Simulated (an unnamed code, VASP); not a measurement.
Two plane-wave programs on In

```
In
1.0
    -1.60199    1.62820    2.47557
     1.62820   -1.60199    2.47557
     1.52605    1.52605   -2.45834
In
1
Direct
  0.00000 0.00000 0.00000
```

Alike in both runs: task single point; functional LDA; k mesh 12 × 12 × 14; occupations methfessel-paxton of order 1, width 0.2 eV; no spin polarisation.

|  | VASP | unnamed code |
| --- | --- | --- |
| version | VASP 6.6.1 | unnamed code |
| potentials or method | VASP PAW LDA potentials, release 64 (In_d), cutoff 520 eV | plane waves (420 eV) with PAW, scalar-relativistic |
| valence electrons in the cell | 13 | 13 |

```tsv
	VASP	unnamed code	unnamed code less VASP
pressure (GPa)	0.0	0.0	-0.03
traceless stress, the component that is largest in VASP (GPa)	-0.11	-0.10	+0.006
```

LDA's correlation is that of Perdew and Zunger in VASP and of Perdew and Wang (1992) in the unnamed code.

Run times:

|  | VASP | unnamed code |
| --- | --- | --- |
| wall time | not given | 4.2 s |
| run on | 1 core | 2 threads |
| processor | Intel Xeon 6975P-C (Granite Rapids) | Arm Neoverse V1 |
| launch command | `mpirun -np 1 vasp_std > vasp.out` | `dft run input.yaml --threads 2 --pin off --max-ram 5120MiB --backend cpu --events-out ev --progress --plain --runs-dir out` |

Each run was timed once on a host shared with other jobs, which can slow it. A run may also have computed things that aren't shown. The unnamed code was a development build. These times show the scale of the cost.
